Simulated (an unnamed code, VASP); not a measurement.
# One calculation of AsAu, two programs

File INCAR:

```
SYSTEM = AsAu
  PREC = Accurate
  ENCUT = 540
  EDIFF = 1E-7
  ISMEAR = 0
  SIGMA = 0.1
  LREAL = .False.
  LASPH = .True.
  NELM = 120
  ALGO = Normal
  ISIF = 3
  LWAVE = .False.
  LCHARG = .False.
  GGA = PE
  IBRION = 2
  NSW = 90
  EDIFFG = -0.04
  GGA_COMPAT = .False.
  NELMIN = 4
```

Contents of KPOINTS:

```
Automatic mesh
0
Gamma
  4 4 4
  0 0 0
```

POSCAR

```
AsAu
1.0
    5.2500712079      0.0000000000      0.0000000000
    0.0000000000      5.2500712079      0.0000000000
    0.0000000000      0.0000000000      5.2500712079
As Au
4 4
Direct
    0.1340000000      0.1340000000      0.1340000000
    0.3660000000      0.8660000000      0.6340000000
    0.6340000000      0.3660000000      0.8660000000
    0.8660000000      0.6340000000      0.3660000000
    0.8445000000      0.8445000000      0.8445000000
    0.6555000000      0.1555000000      0.3445000000
    0.3445000000      0.6555000000      0.1555000000
    0.1555000000      0.3445000000      0.6555000000
```

Input for the unnamed code:

```yaml
crystal:
  lattice:
    - [5.2500712079, 0.0, 0.0]
    - [0.0, 5.2500712079, 0.0]
    - [0.0, 0.0, 5.2500712079]
  atoms:
    - { symbol: As, position: [0.134, 0.134, 0.134] }
    - { symbol: As, position: [0.366, 0.866, 0.634] }
    - { symbol: As, position: [0.634, 0.366, 0.866] }
    - { symbol: As, position: [0.866, 0.634, 0.366] }
    - { symbol: Au, position: [0.8445, 0.8445, 0.8445] }
    - { symbol: Au, position: [0.6555, 0.1555, 0.3445] }
    - { symbol: Au, position: [0.3445, 0.6555, 0.1555] }
    - { symbol: Au, position: [0.1555, 0.3445, 0.6555] }
basis:
  ecutwfc: 420
kpoints:
  mp_grid: { grid: [4, 4, 4] }
hamiltonian:
  xc: pbe
scf:
  occupations: { method: gaussian, width: 0.1 }
  lower_state_search: "off"
output:
  forces: true
  stress: true
  eigenvalues: true
relax:
  adjacent_minimum: "off"
  f_tol: 0.04
  max_steps: 70
  cell: { stress_tol: 0.4 }
```

Alike in both runs: task relaxation of cell and atoms; functional PBE; k mesh 4 × 4 × 4; occupations gaussian, width 0.1 eV; no spin polarisation.

|  | VASP | unnamed code |
| --- | --- | --- |
| version | VASP 6.6.1 | unnamed code |
| potentials or method | VASP PAW PBE potentials, release 64 (As_d, Au_sv_GW) | scalar-relativistic, plane waves, PAW |
| plane-wave cutoff (eV) | 540 | 420 |
| valence electrons in the cell | 136 | 136 |

```tsv
	VASP	unnamed code	unnamed code less VASP
gap on the k mesh at the Fermi level, each at its own relaxed structure (eV)	none	none	-
relaxed volume (Å³/atom)	19.48	24.24	+4.753
relaxed length of the cell vector where the two differ most in proportion (Å)	5.382	5.788	+0.4062
```

A gap of «none» marks a metal or a gap that the smearing closes.

Neither program's run includes spin-orbit coupling.

Run times:

|  | unnamed code | VASP |
| --- | --- | --- |
| wall time | 83 s | not given |
| run on | 1 thread | 1 core |
| processor | Intel Xeon 6975P-C (Granite Rapids) | Intel Xeon Platinum 8488C (Sapphire Rapids) |
| launch command | `dft run input.yaml --threads 1 --pin off --max-ram 2560MiB --backend cpu --events-out ev --progress --plain --runs-dir out` | `mpirun -np 1 vasp_std > vasp.out` |

Each time is that of a single run on a shared host, so it is rough. The unnamed code's time covers its whole relaxation, of 12 steps. The unnamed code was a development build. These times show the scale of the cost.
